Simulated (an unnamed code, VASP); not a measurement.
## One calculation of EuFe4As12, two programs

```
Eu Fe As
1.0
    -4.17967    4.17967    4.17967
     4.17967   -4.17967    4.17967
     4.17967    4.17967   -4.17967
Eu Fe As
1 4 12
Cartesian
  0.0000 0.0000 0.0000
  -2.0898 2.0898 2.0898
  2.0898 -2.0898 2.0898
  2.0898 2.0898 -2.0898
  2.0898 2.0898 2.0898
  4.1797 2.8776 1.2993
  0.0000 1.3021 2.8804
  0.0000 1.3021 5.4790
  4.1797 2.8776 -1.2993
  -1.2993 4.1797 2.8776
  5.4790 0.0000 1.3021
  2.8804 0.0000 1.3021
  1.2993 4.1797 2.8776
  1.3021 5.4790 0.0000
  2.8776 -1.2993 4.1797
  1.3021 2.8804 0.0000
  2.8776 1.2993 4.1797
```

Alike in both runs: functional PBE; k mesh 4 × 4 × 4; occupations gaussian, width 0.05 eV; collinear spin; Hubbard terms Eu f U = 6.0 eV.

The unnamed code relaxed the structure, and its values are those at the end. VASP's run is a single point on that final structure, the one shown.

|  | VASP | unnamed code |
| --- | --- | --- |
| version | VASP 6.6.1 | unnamed code |
| potentials or method | VASP PAW PBE potentials, release 64 (Eu, Fe, As) | scalar-relativistic, plane waves, PAW |
| plane-wave cutoff (eV) | 520 | 420 |
| valence electrons in the cell | 109 | 261 |

```tsv
	VASP	unnamed code	unnamed code less VASP
gap on the k mesh at the Fermi level (eV)	none	none	-
pressure (GPa)	0.4	0.3	-0.14
rms of the force components (eV/Å)	0.015	0.004	-0.0104
net moment per atom (μB)	0.30	0.30	0.000
size of the moment on the site where the two differ most (μB)	6.70	6.90	+0.202
```

Site moments also hang on the region over which each program counts them. The programs project onto different local orbitals, so the same U acts differently, and such runs can settle in different states. A gap of «none» marks a metal or a gap that the smearing closes. VASP's potentials hold 109 valence electrons a cell and the unnamed code's 261, so a difference there can come from the potentials and not from the codes. The unnamed code's warnings: filled band counts differ across k points, stress scf threshold loose.

Neither program's run includes spin-orbit coupling.

Time and hardware:

- unnamed code: 23 s of wall time on 8 threads of an AMD EPYC 7R13 (Zen 3), started by `dft run input.yaml --threads 8 --pin off --max-ram 22528MiB --backend cpu --events-out ev --progress --plain --runs-dir out`.

Each run was timed once on a host shared with other jobs, which can slow it. The unnamed code's time covers its whole relaxation, of 2 steps. The unnamed code was a development build. These times show the scale of the cost.
